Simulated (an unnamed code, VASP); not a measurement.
## One calculation of Cd2TeO3, two programs

```
Cd Te O
1.0
     3.84002    0.00000    0.00000
    -1.92001    3.32555    0.00000
     0.00000    0.00000    7.74657
Cd Te O
2 1 3
Direct
  0.00000 0.00000 0.32100
  0.00000 0.00000 0.67900
  0.33333 0.66667 0.00000
  0.33333 0.66667 0.50000
  0.66667 0.33333 0.00000
  0.66667 0.33333 0.50000
```

Change from the starting cell: species swapped into the Eu2Ge3Au type (P-6m2, No. 187).

Alike in both runs: task relaxation of cell and atoms; functional PBE; k mesh 12 × 12 × 6; occupations gaussian, width 0.1 eV; no spin polarisation.

```csv
,VASP,unnamed code
version,VASP 6.6.1,unnamed code
potentials or method,"VASP PAW PBE potentials, release 64 (Cd, Te, O)","scalar-relativistic, plane waves, PAW"
plane-wave cutoff (eV),600,420
valence electrons in the cell,48,74
```

The unnamed code gave:

* gap on the k mesh at the Fermi level, each at its own relaxed structure (eV): none
* relaxed volume (Å³/atom): 16.41
* relaxed length of the cell vector where the two differ most in proportion (Å): 3.852

Which values does VASP return?

gap on the k mesh at the Fermi level, each at its own relaxed structure (eV): none; relaxed volume (Å³/atom): 16.38; relaxed length of the cell vector where the two differ most in proportion (Å): 3.849.

A gap of «none» marks a metal or a gap that the smearing closes. VASP's potentials hold 48 valence electrons a cell and the unnamed code's 74, so a difference there can come from the potentials and not from the codes.

Neither program's run includes spin-orbit coupling.

Time and hardware:

|  | VASP | unnamed code |
| --- | --- | --- |
| wall time | not given | 195 s |
| run on | 1 core | 1 thread |
| processor | Intel Xeon 8259CL | Intel Xeon at 2.7 GHz |
| launch command | `mpirun -np 1 vasp_std > vasp.out` | `dft run input.yaml --threads 1 --pin off --max-ram 2560MiB --backend cpu --events-out ev --progress --plain --runs-dir out` |

Each run was timed once on a shared host, so it is rough. The unnamed code's time covers its whole relaxation, of 5 steps. The unnamed code was a development build. These times show the scale of the cost.
